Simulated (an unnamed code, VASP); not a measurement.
**PbAuCl3: VASP beside the unnamed code**

The input INCAR:

```
ALGO = Normal ; EDIFF = 1E-6
EDIFFG = -0.04 ; ENCUT = 600
GGA = PE ; IBRION = 2
ISIF = 3 ; ISMEAR = 0
LASPH = T ; LCHARG = F
LREAL = F ; LWAVE = F
NELM = 80 ; NSW = 90
PREC = Accurate ; SIGMA = 0.1
```

File KPOINTS:

```
k-points
0
Gamma
  6 6 4
```

The input POSCAR:

```
PbAuCl3
1.0
    4.9854505200      0.0000000000      0.0000000000
   -2.4927252600      4.3175268000      0.0000000000
    0.0000000000      0.0000000000      6.1752583000
Pb Au Cl
1 1 3
Direct
    0.0000000000      0.0000000000      0.5000000000
    0.0000000000      0.0000000000      0.0000000000
    0.5000000000      0.0000000000      0.0000000000
    0.0000000000      0.5000000000      0.0000000000
    0.5000000000      0.5000000000      0.0000000000
```

Input for the unnamed code:

```yaml
crystal:
  lattice:
    - [4.98545052, 0.0, 0.0]
    - [-2.49272526, 4.3175268, 0.0]
    - [0.0, 0.0, 6.1752583]
  atoms:
    - { symbol: Pb, position: [0.0, 0.0, 0.5] }
    - { symbol: Au, position: [0.0, 0.0, 0.0] }
    - { symbol: Cl, position: [0.5, 0.0, 0.0] }
    - { symbol: Cl, position: [0.0, 0.5, 0.0] }
    - { symbol: Cl, position: [0.5, 0.5, 0.0] }
basis:
  ecutwfc: 420
kpoints:
  mp_grid: { grid: [6, 6, 4] }
hamiltonian:
  xc: pbe
scf:
  occupations: { method: gaussian, width: 0.1 }
  lower_state_search: "off"
output:
  forces: true
  stress: true
  eigenvalues: true
relax:
  adjacent_minimum: "off"
  f_tol: 0.04
  max_steps: 70
  cell: { stress_tol: 0.4 }
```

Alike in both runs: task relaxation of cell and atoms; functional PBE; k mesh 6 × 6 × 4; occupations gaussian, width 0.1 eV; no spin polarisation.

```csv
,VASP,unnamed code
version,VASP 6.6.1,unnamed code
potentials or method,"VASP PAW PBE potentials, release 64 (Pb_d, Au, Cl), cutoff 600 eV","scalar-relativistic, plane waves, PAW"
valence electrons in the cell,46,54
```

```tsv
	VASP	unnamed code	unnamed code less VASP
gap on the k mesh at the Fermi level, each at its own relaxed structure (eV)	none	none	-
relaxed volume (Å³/atom)	34.07	33.63	-0.440
relaxed length of the cell vector where the two differ most in proportion (Å)	6.065	6.033	-0.0323
```

A gap of «none» marks a metal or a gap that the smearing closes. VASP's potentials hold 46 valence electrons a cell and the unnamed code's 54, so a difference there can come from the potentials and not from the codes.

Neither program's run includes spin-orbit coupling. Noted on VASP's run: the volume moved by over 15 %.

How long it took:

|  | VASP | unnamed code |
| --- | --- | --- |
| wall time | not given | 64 s |
| run on | 1 core | 1 thread |
| processor | Intel Xeon 8259CL | Arm Neoverse V1 |
| launch command | `mpirun -np 1 vasp_std > vasp.out` | `dft run input.yaml --threads 1 --pin off --max-ram 2560MiB --backend cpu --events-out ev --progress --plain --runs-dir out` |

Each run was timed once on a host shared with other jobs, which can slow it. The unnamed code's time covers its whole relaxation, of 10 steps. The unnamed code was a development build.
